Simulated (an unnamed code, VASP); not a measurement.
Two plane-wave programs on In

```
CELL_PARAMETERS angstrom
6.18765 0.00000 0.00000
0.00000 6.18765 0.00000
0.00000 0.00000 6.18765
ATOMIC_POSITIONS crystal
In 0.00000 0.00000 0.00000
In 0.50000 0.50000 0.50000
In 0.25000 0.00000 0.50000
In 0.75000 0.00000 0.50000
In 0.50000 0.25000 0.00000
In 0.50000 0.75000 0.00000
In 0.00000 0.50000 0.25000
In 0.00000 0.50000 0.75000
```

Alike in both runs: functional RPBE; k mesh 5 × 5 × 5; occupations fermi-dirac, width 0.1 eV; no spin polarisation.

The unnamed code relaxed the structure, and its values are those at the end. VASP's run is a single point on that final structure, the one shown.

|  | VASP | unnamed code |
| --- | --- | --- |
| version | VASP 6.6.1 | unnamed code |
| potentials or method | VASP PAW PBE potentials, release 64 (In_d) | plane waves (420 eV) with PAW, scalar-relativistic |
| plane-wave cutoff (eV) | 520 | 420 |
| valence electrons in the cell | 104 | 104 |

```csv
,VASP,unnamed code,unnamed code less VASP
pressure (GPa),0.0,0.0,+0.04
```

VASP's potentials were made for PBE, not for RPBE.

Time and hardware:

|  | unnamed code | VASP |
| --- | --- | --- |
| wall time | 14 s | not given |
| run on | 4 threads | 1 core |
| processor | Arm Neoverse V1 | Intel Xeon Platinum 8259CL (Skylake/Cascade Lake) |
| launch command | `dft run input.yaml --threads 4 --pin off --max-ram 8192MiB --backend cpu --events-out ev --progress --plain --runs-dir out` | `mpirun -np 1 vasp_std > vasp.out` |

Each run was timed once on a host shared with other jobs, which can slow it. The unnamed code's time covers its whole relaxation, of 6 steps. The unnamed code was a development build. These times show the scale of the cost.
